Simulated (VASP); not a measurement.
# Mg2Si (Fm-3m) in VASP: notebook

The runs below take Mg2Si through electric field gradients, with PBE.

Everything below comes from runs of VASP 6.6.1. Logs are shortened: lines on timing, memory, paths and dates and some standing lists are left out, and cuts for length are marked.

## (1) The cell of the first run

Symmetry: Fm-3m, No. 225, cubic system. Conventional cell: a = 6.432 Å, b = 6.432 Å, c = 6.432 Å, α = 90.00°, β = 90.00°, γ = 90.00°. Mg (site symmetry -43m) has 4 Si at 2.79 Å and 6 Mg at 3.22 Å within 3.7 Å. Within 3.7 Å of Si (site symmetry m-3m) lie 8 Mg at 2.79 Å.

## (2) Electric field gradients, PBE (22.18 Å³/atom)

File INCAR:

```
PREC = Accurate ; ENCUT = 520
EDIFF = 1E-8 ; ISMEAR = -1
SIGMA = 0.05 ; LREAL = F
LASPH = T ; NELM = 120
ALGO = Normal ; ISIF = 2
LWAVE = F ; LCHARG = F
GGA = PE ; LEFG = T
NBANDS = 11 ; GGA_COMPAT = F
```

File KPOINTS:

```
regular mesh
0
Gamma
  9 9 9
```

File POSCAR:

```
Mg2Si
1.0
    0.0000000000      3.2161595570      3.2161595570
    3.2161595570      0.0000000000      3.2161595570
    3.2161595570      3.2161595570      0.0000000000
Mg Si
2 1
Direct
    0.2500000000      0.2500000000      0.2500000000
    0.7500000000      0.7500000000      0.7500000000
    0.0000000000      0.0000000000      0.0000000000
```

Potentials or basis: VASP PAW PBE potentials, release 64 (Mg, Si).

Run with:

```
$ cat potpaw_PBE.64/Mg/POTCAR potpaw_PBE.64/Si/POTCAR > POTCAR
$ mpirun -np 1 vasp_std > vasp.out
```

OUTCAR:

```text
PREC = Accurate
   ENCUT = 520
   EDIFF = 1E-8
   ISMEAR = -1
   LREAL = F
   LASPH = T
   NELM = 120
   ISIF = 2
   GGA = PE

 ion  position               nearest neighbor table
   1  0.250  0.250  0.250-   3 2.79   3 2.79   3 2.79   3 2.79   2 3.22   2 3.22   2 3.22   2 3.22
                             2 3.22   2 3.22
   2  0.750  0.750  0.750-   3 2.79   3 2.79   3 2.79   3 2.79   1 3.22   1 3.22   1 3.22   1 3.22
                             1 3.22   1 3.22
   3  0.000  0.000  0.000-   2 2.79   2 2.79   2 2.79   1 2.79   1 2.79   1 2.79   2 2.79   1 2.79

  LATTYP: Found a face centered cubic cell.
 ALAT       =     6.4323191140

  Lattice vectors:

 A1 = (   0.0000000000,   3.2161595570,   3.2161595570)
 A2 = (   3.2161595570,   0.0000000000,   3.2161595570)
 A3 = (   3.2161595570,   3.2161595570,   0.0000000000)

Analysis of symmetry for initial positions (statically):
=====================================================================
 Subroutine PRICEL returns:
 Original cell was already a primitive cell.

 Routine SETGRP: Setting up the symmetry group for a
 face centered cubic supercell.

 Subroutine GETGRP returns: Found 48 space group operations
 (whereof 48 operations were pure point group operations)
 out of a pool of 48 trial point group operations.

The static configuration has the point symmetry O_h .

Analysis of symmetry for dynamics (positions and initial velocities):
=====================================================================
 Subroutine PRICEL returns:
 Original cell was already a primitive cell.

 Routine SETGRP: Setting up the symmetry group for a
 face centered cubic supercell.

 Subroutine GETGRP returns: Found 48 space group operations
 (whereof 48 operations were pure point group operations)
 out of a pool of 48 trial point group operations.

The dynamic configuration has the point symmetry O_h .

 Subroutine INISYM returns: Found 48 space group operations
 (whereof 48 operations are pure point group operations),
 and found     1 'primitive' translations

----------------------------------------------------------------------------------------

                                     Primitive cell

  volume of cell :      66.5339

  direct lattice vectors                    reciprocal lattice vectors
     0.000000000  3.216159557  3.216159557    -0.155464924  0.155464924  0.155464924
     3.216159557  0.000000000  3.216159557     0.155464924 -0.155464924  0.155464924
     3.216159557  3.216159557  0.000000000     0.155464924  0.155464924 -0.155464924

  length of vectors
     4.548336464  4.548336464  4.548336464     0.269273147  0.269273147  0.269273147

  position of ions in fractional coordinates (direct lattice)
     0.250000000  0.250000000  0.250000000
     0.750000000  0.750000000  0.750000000
     0.000000000  0.000000000  0.000000000

  ion indices of the primitive-cell ions
   primitive index   ion index
                 1           1
                 2           2
                 3           3

----------------------------------------------------------------------------------------

 KPOINTS: regular mesh

Automatic generation of k-mesh.
 Grid dimensions read from file:
 generate k-points for:    9    9    9

 Generating k-lattice:

  Cartesian coordinates                     Fractional coordinates (reciprocal lattice)
    -0.017273880  0.017273880  0.017273880     0.111111111  0.000000000  0.000000000
     0.017273880 -0.017273880  0.017273880     0.000000000  0.111111111  0.000000000
     0.017273880  0.017273880 -0.017273880     0.000000000  0.000000000  0.111111111

  Length of vectors
     0.029919239  0.029919239  0.029919239

  Shift w.r.t. Gamma in fractional coordinates (k-lattice)
     0.000000000  0.000000000  0.000000000

 Subroutine IBZKPT returns following result:
 ===========================================
[... 42 lines left out ...]
   ISPIN  =      1    spin polarized calculation?
   LNONCOLLINEAR =      F non collinear calculations
   LSORBIT =      F    spin-orbit coupling
   LASPH  =      T    aspherical Exc in radial PAW
   ENCUT  =  520.0 eV  38.22 Ry    6.18 a.u.   8.46  8.46  8.46*2*pi/ulx,y,z
   NELM   =    120;   NELMIN=  2; NELMDL= -5     # of ELM steps
   EDIFF  = 0.1E-07   stopping-criterion for ELM
   LREAL  =      F    real-space projection
   EDIFFG = 0.1E-06   stopping-criterion for IOM
   NSW    =      0    number of steps for IOM
   IBRION =     -1    ionic relax: 0-MD 1-quasi-New 2-CG
   NFREE  =      0    steps in history (QN), initial steepest desc. (CG)
   ISIF   =      2    stress and relaxation
   ISYM   =      2    0-nonsym 1-usesym 2-fastsym
   POTIM  = 0.5000    time-step for ionic-motion
   TEBEG  =    0.0;   TEEND  =   0.0 temperature during run
   PSTRESS=    0.0 pullay stress
   NELECT =       8.0000    total number of electrons
   NUPDOWN=      -1.0000    fix difference up-down
   EMIN   =  10.00;   EMAX   =-10.00  energy-range for DOS
   EFERMI =   0.00;   METHOD = LEGACY
   ISMEAR =    -1;   SIGMA  =   0.05  broadening in eV -4-tet -1-fermi 0-gaus
   EFERMI_NEDOS =   21; number of points for ismear=-14 and -15
   IALGO  =     38    algorithm
   IMIX   =      4    mixing-type and parameters
     AMIX     =   0.40;   BMIX     =  1.00
     AMIX_MAG =   1.60;   BMIX_MAG =  1.00
  volume/ion in A,a.u.               =      22.18       149.66
  Fermi-wavevector in a.u.,A,eV,Ry     =   0.808023  1.526943  8.883267  0.652902
  Thomas-Fermi vector in A             =   1.916752
   LORBIT       =      0    0 simple, 1 ext, 2 COOP (PROOUT), +10 PAW based schemes
   GGA     = PE    functional components
   LHFCALC =     F    Hartree Fock is set to
   AEXX    =    0.0000 exact exchange contribution
   IVDW    =     0    specifies the selected vdW correction
   LEPSILON=     F    determine dielectric tensor
   LRPA    =     F    only Hartree local field effects (RPA)
 non-spin polarized calculation
  energy-cutoff  :      520.00
  volume of cell :       66.53
 maximum number of plane-waves:      1820
 NGX is ok and might be reduce to    36

 number of electron       8.0000000 magnetization

 Free energy of the ion-electron system (eV)
  ---------------------------------------------------
  ext. energy  EPLUGINS =         0.00000000
  ---------------------------------------------------
  free energy    TOTEN  =        -8.90389734 eV

  energy without entropy =       -8.90342806  energy(sigma->0) =       -8.90366270

 E-fermi :   3.5100     XC(G=0):  -8.6604

 val. band max:        3.3617466574   @ k =   0.0000   0.0000   0.0000
 cond. band min:       3.6922300554   @ k =   0.4444   0.4444   0.0000
 fundamental gap:      0.3304833980
 Fermi energy:         3.5100143481

 k-point     1 :       0.0000    0.0000    0.0000
  band No.  band energies     occupation
      1      -5.5853      2.00000
      2       3.3617      1.90197
      3       3.3617      1.90197
      4       3.3617      1.90197
      5       5.0141      0.00000
      6       5.8799      0.00000
      7       5.8799      0.00000
      8       5.8799      0.00000
      9       8.9675      0.00000
     10       8.9675      0.00000
     11       9.4779      0.00000
[... 309 lines left out ...]
 k-point    24 :       0.4444    0.4444    0.0000
  band No.  band energies     occupation
      1      -3.8107      2.00000
      2      -0.8224      2.00000
      3       1.5051      2.00000
      4       1.5051      2.00000
      5       3.6922      0.05095
      6       3.7579      0.01397
      7      10.5117      0.00000
      8      10.5117      0.00000
      9      11.4661      0.00000
     10      11.7439      0.00000
     11      12.1805      0.00000

 [... further k-points ...]

------------------------ aborting loop because EDIFF is reached ----------------------------------------

  FORCE on cell =-STRESS in cart. coord.  units (eV):
  Direction    XX          YY          ZZ          XY          YZ          ZX
  --------------------------------------------------------------------------------------
  -------------------------------------------------------------------------------------
  Total       -0.7215077     -0.7215077     -0.7215077     -0.0000000      0.0000000     -0.0000000
  in kB      -17.3743591    -17.3743591    -17.3743591     -0.0000000      0.0000000     -0.0000000
  external PRESSURE =     -17.3743591 kB  Pullay stress =       0.0000000 kB

 VOLUME and BASIS-vectors are now :
 -----------------------------------------------------------------------------
  energy-cutoff  :      520.00
  volume of cell :       66.53
      direct lattice vectors                 reciprocal lattice vectors
     0.000000000  3.216159557  3.216159557    -0.155464924  0.155464924  0.155464924
     3.216159557  0.000000000  3.216159557     0.155464924 -0.155464924  0.155464924
     3.216159557  3.216159557  0.000000000     0.155464924  0.155464924 -0.155464924

 POSITION                                       TOTAL-FORCE (eV/Angst)
 -----------------------------------------------------------------------------------
      1.60808      1.60808      1.60808        -0.000000     -0.000000      0.000000
      4.82424      4.82424      4.82424         0.000000      0.000000     -0.000000
      0.00000      0.00000      0.00000         0.000000     -0.000000      0.000000
 -----------------------------------------------------------------------------------
    total drift:                               -0.000000     -0.000000     -0.000000

  FREE ENERGIE OF THE ION-ELECTRON SYSTEM (eV)
  ---------------------------------------------------
  free  energy   TOTEN  =        -8.9038973410 eV

  energy  without entropy=       -8.9034280557  energy(sigma->0) =       -8.90366270

 Electric field gradients (V/A^2)
---------------------------------------------------------------------
 ion       V_xx      V_yy      V_zz      V_xy      V_xz      V_yz
---------------------------------------------------------------------
   1       0.000     0.000     0.000     0.000     0.000     0.000
   2       0.000    -0.000     0.000     0.000     0.000     0.000
   3      -0.000    -0.000    -0.000     0.000     0.000     0.000
---------------------------------------------------------------------

 Electric field gradients after diagonalization (V/A^2)
 (convention: |V_zz| > |V_xx| > |V_yy|)
----------------------------------------------------------------------
 ion       V_xx      V_yy      V_zz     asymmetry (V_yy - V_xx)/ V_zz
----------------------------------------------------------------------
   1      -0.000    -0.000     0.000       0.000
   2      -0.000    -0.000     0.000       0.000
   3      -0.000    -0.000     0.000       0.000
----------------------------------------------------------------------

           NMR quadrupolar parameters

 Cq : quadrupolar parameter    Cq=e*Q*V_zz/h
 eta: asymmetry parameters     (V_yy - V_xx)/ V_zz
 Q  : nuclear electric quadrupole moment in mb (millibarn)
----------------------------------------------------------------------
 ion       Cq(MHz)       eta       Q (mb)
----------------------------------------------------------------------
   1       0.000       0.000       1.000
   2       0.000       0.000       1.000
   3       0.000       0.000       1.000
----------------------------------------------------------------------
```

It took 22 s on 1 thread of Intel Xeon Platinum 8375C at 2.90GHz (Ice Lake), shared host; peak memory 0.21 GiB.

Results:

```yaml
Free_energy: -8.9039 eV
Pressure: -1.7 GPa
Band_gap_on_the_k_mesh: 0.33 eV (least direct gap 1.65 eV)
Largest_electric_field_gradient_by_atom: under 0.05 V/Å² on every atom
```

Caveat: semilocal functionals underestimate gaps, and a narrow one can read as zero; an odd mesh through Γ misses points on the zone boundary, where band edges can lie.

## (3) Electric field gradients, PBE (22.18 Å³/atom)

File INCAR:

```
SYSTEM = Mg2Si
ALGO = Normal
EDIFF = 1E-8
ENCUT = 520
GGA = PE
GGA_COMPAT = .False.
ISIF = 2
ISMEAR = -1
LASPH = .True.
LCHARG = .False.
LEFG = .True.
LREAL = .False.
LWAVE = .False.
NBANDS = 11
NELM = 120
PREC = Accurate
SIGMA = 0.05
```

File KPOINTS:

```
k-points
0
Gamma
  9 9 9
  0 0 0
```

POSCAR is that of step 2.

Potentials or basis: VASP PAW PBE potentials, release 64 (Mg, Si).

Run with:

```
$ cat potpaw_PBE.64/Mg/POTCAR potpaw_PBE.64/Si/POTCAR > POTCAR
$ mpirun -np 1 vasp_std > vasp.out
```

OUTCAR:

```text
SYSTEM = Mg2Si
   EDIFF = 1E-8
   ENCUT = 520
   GGA = PE
   ISIF = 2
   ISMEAR = -1
   LASPH = .True.
   LREAL = .False.
   NELM = 120
   PREC = Accurate

 ion  position               nearest neighbor table
   1  0.250  0.250  0.250-   3 2.79   3 2.79   3 2.79   3 2.79   2 3.22   2 3.22   2 3.22   2 3.22
                             2 3.22   2 3.22
   2  0.750  0.750  0.750-   3 2.79   3 2.79   3 2.79   3 2.79   1 3.22   1 3.22   1 3.22   1 3.22
                             1 3.22   1 3.22
   3  0.000  0.000  0.000-   2 2.79   2 2.79   2 2.79   1 2.79   1 2.79   1 2.79   2 2.79   1 2.79

  LATTYP: Found a face centered cubic cell.
 ALAT       =     6.4323191140

  Lattice vectors:

 A1 = (   0.0000000000,   3.2161595570,   3.2161595570)
 A2 = (   3.2161595570,   0.0000000000,   3.2161595570)
 A3 = (   3.2161595570,   3.2161595570,   0.0000000000)

Analysis of symmetry for initial positions (statically):
=====================================================================
 Subroutine PRICEL returns:
 Original cell was already a primitive cell.

 Routine SETGRP: Setting up the symmetry group for a
 face centered cubic supercell.

 Subroutine GETGRP returns: Found 48 space group operations
 (whereof 48 operations were pure point group operations)
 out of a pool of 48 trial point group operations.

The static configuration has the point symmetry O_h .

Analysis of symmetry for dynamics (positions and initial velocities):
=====================================================================
 Subroutine PRICEL returns:
 Original cell was already a primitive cell.

 Routine SETGRP: Setting up the symmetry group for a
 face centered cubic supercell.

[... 495 lines left out ...]
     11      12.1805      0.00000

 [... further k-points ...]

------------------------ aborting loop because EDIFF is reached ----------------------------------------

  FORCE on cell =-STRESS in cart. coord.  units (eV):
  Direction    XX          YY          ZZ          XY          YZ          ZX
  --------------------------------------------------------------------------------------
  -------------------------------------------------------------------------------------
  Total       -0.7215077     -0.7215077     -0.7215077     -0.0000000      0.0000000     -0.0000000
  in kB      -17.3743591    -17.3743591    -17.3743591     -0.0000000      0.0000000     -0.0000000
  external PRESSURE =     -17.3743591 kB  Pullay stress =       0.0000000 kB

 VOLUME and BASIS-vectors are now :
 -----------------------------------------------------------------------------
  energy-cutoff  :      520.00
  volume of cell :       66.53
      direct lattice vectors                 reciprocal lattice vectors
     0.000000000  3.216159557  3.216159557    -0.155464924  0.155464924  0.155464924
     3.216159557  0.000000000  3.216159557     0.155464924 -0.155464924  0.155464924
     3.216159557  3.216159557  0.000000000     0.155464924  0.155464924 -0.155464924

 POSITION                                       TOTAL-FORCE (eV/Angst)
 -----------------------------------------------------------------------------------
      1.60808      1.60808      1.60808        -0.000000     -0.000000      0.000000
      4.82424      4.82424      4.82424         0.000000      0.000000     -0.000000
      0.00000      0.00000      0.00000         0.000000     -0.000000      0.000000
 -----------------------------------------------------------------------------------
    total drift:                               -0.000000     -0.000000     -0.000000

  FREE ENERGIE OF THE ION-ELECTRON SYSTEM (eV)
  ---------------------------------------------------
  free  energy   TOTEN  =        -8.9038973410 eV

  energy  without entropy=       -8.9034280557  energy(sigma->0) =       -8.90366270

 Electric field gradients (V/A^2)
---------------------------------------------------------------------
 ion       V_xx      V_yy      V_zz      V_xy      V_xz      V_yz
---------------------------------------------------------------------
   1       0.000     0.000     0.000     0.000     0.000     0.000
   2       0.000    -0.000     0.000     0.000     0.000     0.000
   3      -0.000    -0.000    -0.000     0.000     0.000     0.000
---------------------------------------------------------------------

 Electric field gradients after diagonalization (V/A^2)
 (convention: |V_zz| > |V_xx| > |V_yy|)
----------------------------------------------------------------------
 ion       V_xx      V_yy      V_zz     asymmetry (V_yy - V_xx)/ V_zz
----------------------------------------------------------------------
   1      -0.000    -0.000     0.000       0.000
   2      -0.000    -0.000     0.000       0.000
   3      -0.000    -0.000     0.000       0.000
----------------------------------------------------------------------

           NMR quadrupolar parameters

 Cq : quadrupolar parameter    Cq=e*Q*V_zz/h
 eta: asymmetry parameters     (V_yy - V_xx)/ V_zz
 Q  : nuclear electric quadrupole moment in mb (millibarn)
----------------------------------------------------------------------
 ion       Cq(MHz)       eta       Q (mb)
----------------------------------------------------------------------
   1       0.000       0.000       1.000
   2       0.000       0.000       1.000
   3       0.000       0.000       1.000
----------------------------------------------------------------------
```

stdout:

```text
POSCAR found type information on POSCAR MgSi
 POSCAR found :  2 types and       3 ions
 scaLAPACK will be used
 LDA part: xc-table for (Slater+PW92), standard interpolation
 POSCAR, INCAR and KPOINTS ok, starting setup
 FFT: planning ... GRIDC
 FFT: planning ... GRID_SOFT
 FFT: planning ... GRID
 WAVECAR not read
 entering main loop
ion   1

ion   2

ion   3
```

Wall time 24 s (1 thread of Intel Xeon Platinum 8375C at 2.90GHz (Ice Lake), shared host); peak memory 0.2 GiB.

Results:

| Item | Value |
| --- | --- |
| Free energy | -8.9039 eV |
| Pressure | -1.7 GPa |
| Band gap on the k mesh | 0.33 eV (least direct gap 1.65 eV) |
| Largest electric field gradient by atom | under 0.05 V/Å² on every atom |

Levels at points of the mesh, in eV from the valence-band top:
```tsv
k point	band 1	band 2	band 3	band 4	band 5	band 6	band 7	band 8
(0.00, 0.00, 0.00)	-8.95	0.00	0.00	0.00	1.65	2.52	2.52	2.52
```

Caveat: semilocal functionals underestimate gaps, and a narrow one can read as zero; an odd mesh through Γ misses points on the zone boundary, where band edges can lie.

(Continued in part 2 of 2.)
